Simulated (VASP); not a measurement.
# Be7Te (P6mm) in VASP: relaxation of cell and atoms with PBE

Aim: the relaxation of cell and atoms of Be7Te with PBE.

Program: VASP 6.6.1. These are calculated values, not measurements. Logs are shortened: lines on timing, memory, paths and dates and some standing lists are left out, and cuts for length are marked.

### 1 The cell of the first run

The structure is hexagonal, space group P6mm (No. 183). Conventional cell: a = 4.458 Å, b = 4.458 Å, c = 5.867 Å, α = 90.00°, β = 90.00°, γ = 120.00°. Be (site symmetry m) has 2 Be at 1.33 Å and 1 Te at 1.81 Å within 1.9 Å. Within 2.9 Å of Be (site symmetry 6mm) lie 1 Te at 2.13 Å and 6 Be at 2.83 Å. Te (site symmetry 6mm) has 7 Be at 1.81 to 2.13 Å within 2.4 Å.

The cell was generated, and may not be a known phase.

### 2 Relaxation of cell and atoms, PBE

Input file INCAR:

```
PREC     = Accurate       # precision mode
ENCUT    = 600            # plane-wave cutoff, eV
EDIFF    = 1E-7           # SCF threshold, eV
ISMEAR   = 0              # smearing method
SIGMA    = 0.2            # smearing width, eV
LREAL    = F              # projectors in reciprocal space
LASPH    = T              # aspherical terms in the spheres
NELM     = 120            # most SCF steps
ALGO     = Normal         # electronic algorithm
ISIF     = 3              # what is computed and relaxed
LWAVE    = F              # write WAVECAR
LCHARG   = F              # write CHGCAR
GGA      = PE             # functional
IBRION   = 2              # ionic algorithm
NSW      = 36             # ionic steps
EDIFFG   = -0.08          # ionic threshold
GGA_COMPAT= F            
NELMIN   = 4
```

Input file KPOINTS:

```
Automatic mesh
0
Gamma
  4 4 3
```

Input file POSCAR:

```
Be7Te
1.0
    4.4583384600      0.0000000000      0.0000000000
   -2.2291692300      3.8610343600      0.0000000000
    0.0000000000      0.0000000000      5.8672234200
Be Te
7 1
Direct
    0.8278128200      0.1721871800      0.0517753900
    0.8278128200      0.6556256500      0.0517753900
    0.3443743500      0.1721871800      0.0517753900
    0.1721871800      0.8278128200      0.0517753900
    0.1721871800      0.3443743500      0.0517753900
    0.6556256500      0.8278128200      0.0517753900
    0.0000000000      0.0000000000      0.6255030800
    0.0000000000      0.0000000000      0.2620925500
```

Potentials or basis: VASP PAW PBE potentials, release 64 (Be, Te).

On the command line:

```bash
> cat potpaw_PBE.64/Be/POTCAR potpaw_PBE.64/Te/POTCAR > POTCAR
> mpirun -np 1 vasp_std > vasp.out
```

OUTCAR:

```text
PREC = Accurate
   ENCUT = 600
   EDIFF = 1E-7
   ISMEAR = 0
   LREAL = F
   LASPH = T
   NELM = 120
   ISIF = 3
   GGA = PE
   IBRION = 2
   NSW = 36
   EDIFFG = -0.08
   NELMIN = 4

 ion  position               nearest neighbor table
   1  0.828  0.172  0.052-   6 1.33   5 1.33   8 1.81   2 2.16   3 2.16   2 2.30   3 2.30
   2  0.828  0.656  0.052-   6 1.33   4 1.33   8 1.81   3 2.16   1 2.16   1 2.30   3 2.30
   3  0.344  0.172  0.052-   5 1.33   4 1.33   8 1.81   2 2.16   1 2.16   2 2.30   1 2.30
   4  0.172  0.828  0.052-   3 1.33   2 1.33   8 1.81   5 2.16   6 2.16   5 2.30   6 2.30
   5  0.172  0.344  0.052-   3 1.33   1 1.33   8 1.81   6 2.16   4 2.16   4 2.30   6 2.30
   6  0.656  0.828  0.052-   2 1.33   1 1.33   8 1.81   5 2.16   4 2.16   5 2.30   4 2.30
   7  0.000  0.000  0.626-   8 2.13
   8  0.000  0.000  0.262-   2 1.81   5 1.81   3 1.81   6 1.81   1 1.81   4 1.81   7 2.13

  LATTYP: Found a hexagonal cell.
 ALAT       =     4.4583384600
 C/A-ratio  =     1.3160112164

  Lattice vectors:

 A1 = (   4.4583384600,   0.0000000000,   0.0000000000)
 A2 = (  -2.2291692300,   3.8610343600,   0.0000000000)
 A3 = (   0.0000000000,   0.0000000000,   5.8672234200)

Analysis of symmetry for initial positions (statically):
=====================================================================
 Subroutine PRICEL returns:
 Original cell was already a primitive cell.

 Routine SETGRP: Setting up the symmetry group for a
 hexagonal supercell.

 Subroutine GETGRP returns: Found 12 space group operations
 (whereof 12 operations were pure point group operations)
 out of a pool of 24 trial point group operations.

The static configuration has the point symmetry C_6v.

Analysis of symmetry for dynamics (positions and initial velocities):
=====================================================================
 Subroutine PRICEL returns:
 Original cell was already a primitive cell.

 Routine SETGRP: Setting up the symmetry group for a
 hexagonal supercell.

 Subroutine GETGRP returns: Found 12 space group operations
 (whereof 12 operations were pure point group operations)
 out of a pool of 24 trial point group operations.

The dynamic configuration has the point symmetry C_6v.

 Subroutine INISYM returns: Found 12 space group operations
 (whereof 12 operations are pure point group operations),
 and found     1 'primitive' translations

----------------------------------------------------------------------------------------

                                     Primitive cell

  volume of cell :     100.9972

  direct lattice vectors                    reciprocal lattice vectors
     4.458338460  0.000000000  0.000000000     0.224298807  0.129498977  0.000000000
    -2.229169230  3.861034360  0.000000000     0.000000000  0.258997954  0.000000000
     0.000000000  0.000000000  5.867223420     0.000000000  0.000000000  0.170438371

  length of vectors
     4.458338460  4.458338456  5.867223420     0.258997954  0.258997954  0.170438371

  position of ions in fractional coordinates (direct lattice)
     0.827812820  0.172187180  0.051775390
     0.827812820  0.655625650  0.051775390
     0.344374350  0.172187180  0.051775390
     0.172187180  0.827812820  0.051775390
     0.172187180  0.344374350  0.051775390
     0.655625650  0.827812820  0.051775390
     0.000000000  0.000000000  0.625503080
     0.000000000  0.000000000  0.262092550

  ion indices of the primitive-cell ions
   primitive index   ion index
                 1           1
                 2           2
                 3           3
                 4           4
                 5           5
                 6           6
                 7           7
                 8           8

----------------------------------------------------------------------------------------

 KPOINTS: Automatic mesh

Automatic generation of k-mesh.
 Grid dimensions read from file:
 generate k-points for:    4    4    3

 Generating k-lattice:

  Cartesian coordinates                     Fractional coordinates (reciprocal lattice)
     0.056074702  0.032374744  0.000000000     0.250000000 -0.000000000  0.000000000
     0.000000000  0.064749489  0.000000000     0.000000000  0.250000000  0.000000000
     0.000000000  0.000000000  0.056812790     0.000000000  0.000000000  0.333333333

  Length of vectors
     0.064749488  0.064749489  0.056812790

  Shift w.r.t. Gamma in fractional coordinates (k-lattice)
     0.000000000  0.000000000  0.000000000

 Subroutine IBZKPT returns following result:
 ===========================================

 Found      8 irreducible k-points:

 Following reciprocal coordinates:
            Coordinates               Weight
  0.000000  0.000000  0.000000      1.000000
  0.250000  0.000000  0.000000      6.000000
  0.500000  0.000000  0.000000      3.000000
  0.250000  0.250000  0.000000      6.000000
  0.000000  0.000000  0.333333      2.000000
  0.250000  0.000000  0.333333     12.000000
  0.500000  0.000000  0.333333      6.000000
  0.250000  0.250000  0.333333     12.000000
   k-points           NKPTS =      8   k-points in BZ     NKDIM =      8   number of bands    NBANDS=     15
   number of dos      NEDOS =    301   number of ions     NIONS =      8
   total plane-waves  NPLWV =  62208
   dimension x,y,z NGX =    36 NGY =   36 NGZ =   48
   dimension x,y,z NGXF=    72 NGYF=   72 NGZF=   96
   ions per type =               7   1
   NGX,Y,Z   is equivalent  to a cutoff of  13.42, 13.42, 13.60 a.u.
   NGXF,Y,Z  is equivalent  to a cutoff of  26.85, 26.85, 27.20 a.u.
 SYSTEM =  unknown system
   PREC   = accura    normal or accurate (medium, high low for compatibility)
   ISTART =      0    job   : 0-new  1-cont  2-samecut
   ICHARG =      2    charge: 1-file 2-atom 10-const
   ISPIN  =      1    spin polarized calculation?
   LNONCOLLINEAR =      F non collinear calculations
   LSORBIT =      F    spin-orbit coupling
   LASPH  =      T    aspherical Exc in radial PAW
   ENCUT  =  600.0 eV  44.10 Ry    6.64 a.u.   8.90  8.90 11.72*2*pi/ulx,y,z
   NELM   =    120;   NELMIN=  4; NELMDL= -5     # of ELM steps
   EDIFF  = 0.1E-06   stopping-criterion for ELM
   LREAL  =      F    real-space projection
   EDIFFG = -.8E-01   stopping-criterion for IOM
   NSW    =     36    number of steps for IOM
   IBRION =      2    ionic relax: 0-MD 1-quasi-New 2-CG
   NFREE  =      1    steps in history (QN), initial steepest desc. (CG)
   ISIF   =      3    stress and relaxation
   ISYM   =      2    0-nonsym 1-usesym 2-fastsym
   POTIM  = 0.5000    time-step for ionic-motion
   TEBEG  =    0.0;   TEEND  =   0.0 temperature during run
   PSTRESS=    0.0 pullay stress
   NELECT =      20.0000    total number of electrons
   NUPDOWN=      -1.0000    fix difference up-down
   EMIN   =  10.00;   EMAX   =-10.00  energy-range for DOS
   EFERMI =   0.00;   METHOD = LEGACY
   ISMEAR =     0;   SIGMA  =   0.20  broadening in eV -4-tet -1-fermi 0-gaus
   EFERMI_NEDOS =   21; number of points for ismear=-14 and -15
   IALGO  =     38    algorithm
   IMIX   =      4    mixing-type and parameters
     AMIX     =   0.40;   BMIX     =  1.00
     AMIX_MAG =   1.60;   BMIX_MAG =  1.00
  volume/ion in A,a.u.               =      12.62        85.20
  Fermi-wavevector in a.u.,A,eV,Ry     =   0.954220  1.803214 12.388584  0.910535
  Thomas-Fermi vector in A             =   2.082946
   LORBIT       =      0    0 simple, 1 ext, 2 COOP (PROOUT), +10 PAW based schemes
   GGA     = PE    functional components
   LHFCALC =     F    Hartree Fock is set to
   AEXX    =    0.0000 exact exchange contribution
   IVDW    =     0    specifies the selected vdW correction
   LEPSILON=     F    determine dielectric tensor
   LRPA    =     F    only Hartree local field effects (RPA)
 conjugate gradient relaxation of ions
 non-spin polarized calculation
 Gauss-broadening in eV      SIGMA  =   0.20
  energy-cutoff  :      600.00
  volume of cell :      101.00
 maximum number of plane-waves:      3389
 NGX is ok and might be reduce to    36

--------------------------------------- Ionic step        1  -------------------------------------------

 number of electron      19.9999999 magnetization

 Free energy of the ion-electron system (eV)
  ---------------------------------------------------
  ext. energy  EPLUGINS =         0.00000000
  ---------------------------------------------------
  free energy    TOTEN  =        14.05391943 eV

  energy without entropy =       14.10433848  energy(sigma->0) =       14.07912896

------------------------ aborting loop because EDIFF is reached ----------------------------------------

  FORCE on cell =-STRESS in cart. coord.  units (eV):
  Direction    XX          YY          ZZ          XY          YZ          ZX
  --------------------------------------------------------------------------------------
  -------------------------------------------------------------------------------------
  Total       83.7075066     83.7075063     41.7966004     -0.0000000     -0.0000000      0.0000000
  in kB     1327.9008838   1327.9008803    663.0437929     -0.0000000     -0.0000000      0.0000000
  external PRESSURE =    1106.2818523 kB  Pullay stress =       0.0000000 kB
[... 29 lines left out ...]
--------------------------------------- Ionic step        2  -------------------------------------------

 number of electron      20.0000016 magnetization

 E-fermi :  -2.0795     XC(G=0):  -4.2609

 val. band max:       -3.0083849811   @ k =   0.5000   0.0000   0.0000
 cond. band min:      -0.7140212278   @ k =   0.0000   0.0000   0.0000
 fundamental gap:      2.2943637534
 Fermi energy:        -2.0794848353

 k-point     1 :       0.0000    0.0000    0.0000
  band No.  band energies     occupation
      1     -11.7609      2.00000
      2      -8.8454      2.00000
      3      -8.7802      2.00000
      4      -7.7255      2.00000
      5      -7.7255      2.00000
      6      -5.8085      2.00000
      7      -5.8085      2.00000
      8      -5.4052      2.00000
      9      -5.4052      2.00000
     10      -3.1345      2.00000
     11      -0.7140      0.00000
     12       1.3619      0.00000
     13       2.0529      0.00000
     14       2.0529      0.00000
[... 202 lines left out ...]
  FREE ENERGIE OF THE ION-ELECTRON SYSTEM (eV)
  ---------------------------------------------------
  free  energy   TOTEN  =        -7.0978090703 eV

  energy  without entropy=       -7.0379087040  energy(sigma->0) =       -7.06785889

 E-fermi :   5.0000     XC(G=0):  -8.9315

 val. band max:        4.9081063255   @ k =   0.2500   0.2500   0.0000
 cond. band min:       5.0103394817   @ k =   0.2500   0.2500   0.0000
 fundamental gap:      0.1022331562
 Fermi energy:         4.9999939862

 k-point     1 :       0.0000    0.0000    0.0000
  band No.  band energies     occupation
      1      -9.4217      2.00000
      2      -3.4212      2.00000
      3      -1.3685      2.00000
      4       0.2703      2.00000
      5       0.2703      2.00000
      6       0.4195      2.00000
      7       0.6815      2.00000
      8       0.6815      2.00000
      9       2.9218      2.00000
     10       5.9998      0.00000
     11       6.2351      0.00000
     12       6.2351      0.00000
     13       7.2061      0.00000
     14       7.2061      0.00000
[... 113 lines left out ...]
      2      -3.2197      2.00000
      3      -2.5887      2.00000
      4      -1.9902      2.00000
      5       0.1265      2.00000
      6       0.9045      2.00000
      7       1.2948      2.00000
      8       2.4605      2.00000
      9       3.8544      2.00000
     10       4.2930      2.00000
     11       5.6505      0.00000
     12       5.6536      0.00000
     13       6.8598      0.00000
     14       7.1450      0.00000
     15       8.8242      0.00000

[... ionic steps 4 to 18 ...]

--------------------------------------- Ionic step       19  -------------------------------------------

 number of electron      20.0000002 magnetization

------------------------ aborting loop because EDIFF is reached ----------------------------------------
[... 79 lines left out ...]
--------------------------------------- Ionic step       21  -------------------------------------------

 number of electron      20.0000002 magnetization

 Free energy of the ion-electron system (eV)
  ---------------------------------------------------
  ext. energy  EPLUGINS =         0.00000000
  ---------------------------------------------------
  free energy    TOTEN  =       -24.38749546 eV

  energy without entropy =      -24.32732084  energy(sigma->0) =      -24.35740815

 E-fermi :   1.8936     XC(G=0):  -7.8839

 val. band max:        1.8623528064   @ k =   0.2500   0.0000   0.3333
 cond. band min:       1.9073425592   @ k =   0.2500   0.0000   0.0000
 fundamental gap:      0.0449897527
 Fermi energy:         1.8935891024

 k-point     1 :       0.0000    0.0000    0.0000
  band No.  band energies     occupation
      1      -9.5506      2.00000
      2      -3.9998      2.00000
      3      -2.1555      2.00000
      4      -1.8272      2.00000
      5      -1.8272      2.00000
      6      -0.8682      2.00000
      7      -0.5577      2.00000
      8      -0.5577      2.00000
      9       0.2448      2.00000
     10       2.2785      0.00650
     11       2.2785      0.00650
     12       3.9861      0.00000
     13       5.7018      0.00000
     14       5.7018      0.00000
[... 160 lines left out ...]
  FREE ENERGIE OF THE ION-ELECTRON SYSTEM (eV)
  ---------------------------------------------------
  free  energy   TOTEN  =       -24.3874954583 eV

  energy  without entropy=      -24.3273208441  energy(sigma->0) =      -24.35740815

 reached required accuracy - stopping structural energy minimisation
```

Wall time 5.6 min (1 thread of Intel Xeon (Emerald Rapids), shared host); peak memory 0.25 GiB.

What came out:

```
Free energy                           : -24.3875 eV
Relaxed volume                        : 17.88 Å³/atom
Relaxed cell                          : a = 5.577 Å, b = 5.577 Å, c = 5.311 Å, α = 90.00°, β = 90.00°, γ = 120.00°
Space group after relaxing (to 0.1 Å) : P6mm (No. 183)
Pressure after relaxing               : 0.1 GPa
Largest force after relaxing          : 0.035 eV/Å
Band gap on the k mesh                : zero (bands 10 and 11 overlap by 1.15 eV)
```

Forces in eV/Å, atoms in the order of the input:
```
Be  -0.003  0.002 -0.004
Be   0.000 -0.004 -0.004
Be   0.003  0.002 -0.004
Be   0.003 -0.002 -0.004
Be   0.000  0.004 -0.004
Be  -0.003 -0.002 -0.004
Be   0.000  0.000  0.035
Te   0.000  0.000 -0.011
```

Stress tensor (GPa, compression positive):
```
 0.10  0.00  0.00
 0.00  0.10  0.00
 0.00  0.00 -0.03
```

Final structure:
```
CELL_PARAMETERS angstrom
5.57662 0.00000 0.00000
-2.78831 4.82950 0.00000
0.00000 0.00000 5.31125
ATOMIC_POSITIONS crystal
Be 0.79107 0.20893 0.00284
Be 0.79107 0.58213 0.00284
Be 0.41787 0.20893 0.00284
Be 0.20893 0.79107 0.00284
Be 0.20893 0.41787 0.00284
Be 0.58213 0.79107 0.00284
Be 0.00000 0.00000 0.82798
Te 0.00000 0.00000 0.35325
```

Caveat: the k points lie up to 0.39 Å⁻¹ apart in the final cell, too coarse for converged energies and pressures of a metal; the volume moved by over 15 % at a fixed basis, so the end points are rough; spin-orbit coupling is left out, which moves the levels of the heavy elements; the relaxation stopped at a loose force limit of 0.08 eV/Å, so its end isn't a converged minimum.

The gap in the log of VASP goes by the Fermi energy; the results here count the filled bands.